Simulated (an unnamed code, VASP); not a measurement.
**One calculation of S, two programs**

File INCAR:

```
SYSTEM = S
PREC = Accurate
ENCUT = 520
EDIFF = 1E-6
ISMEAR = 0
SIGMA = 0.15
LREAL = .False.
LASPH = .True.
NELM = 60
ALGO = Normal
ISIF = 2
LWAVE = .False.
LCHARG = .True.
GGA = PS
LELF = .True.
LVHAR = .True.
NBANDS = 9
```

File KPOINTS:

```
Automatic mesh
0
Gamma
  20 20 20
  0 0 0
```

POSCAR

```
S
1.0
    0.0000000000      1.9444915854      2.0940678612
    1.9444915854      0.0000000000      2.0940678612
    1.9444915854      1.9444915854      0.0000000000
S
1
Direct
    0.0000000000      0.0000000000      0.0000000000
```

Input for the unnamed code:

```yaml
crystal:
  lattice:
    - [0.0, 1.9444915854, 2.0940678612]
    - [1.9444915854, 0.0, 2.0940678612]
    - [1.9444915854, 1.9444915854, 0.0]
  atoms:
    - { symbol: S, position: [0.0, 0.0, 0.0] }
basis:
  ecutwfc: 420
kpoints:
  mp_grid: { grid: [20, 20, 20] }
hamiltonian:
  xc: pbesol
scf:
  occupations: { method: gaussian, width: 0.15 }
output:
  forces: true
  stress: true
  eigenvalues: true
```

Change from the starting cell: strain -0.025 along x and y, +0.050 along z, atoms carried along.

Alike in both runs: task single point; functional PBEsol; k mesh 20 × 20 × 20; occupations gaussian, width 0.15 eV; no spin polarisation.

|  | VASP | unnamed code |
| --- | --- | --- |
| version | VASP 6.6.1 | unnamed code |
| potentials or method | VASP PAW PBE potentials, release 64 (S) | scalar-relativistic, plane waves, PAW |
| plane-wave cutoff (eV) | 520 | 420 |
| valence electrons in the cell | 6 | 6 |

|  | VASP | unnamed code | unnamed code less VASP |
| --- | --- | --- | --- |
| gap on the k mesh at the Fermi level (eV) | none | none | - |
| pressure (GPa) | -5.0 | -5.0 | -0.04 |
| traceless stress, the component that is largest in VASP (GPa) | 4.24 | 4.25 | +0.015 |

VASP's potentials were made for PBE, not for PBEsol. A gap of «none» marks a metal or a gap that the smearing closes.
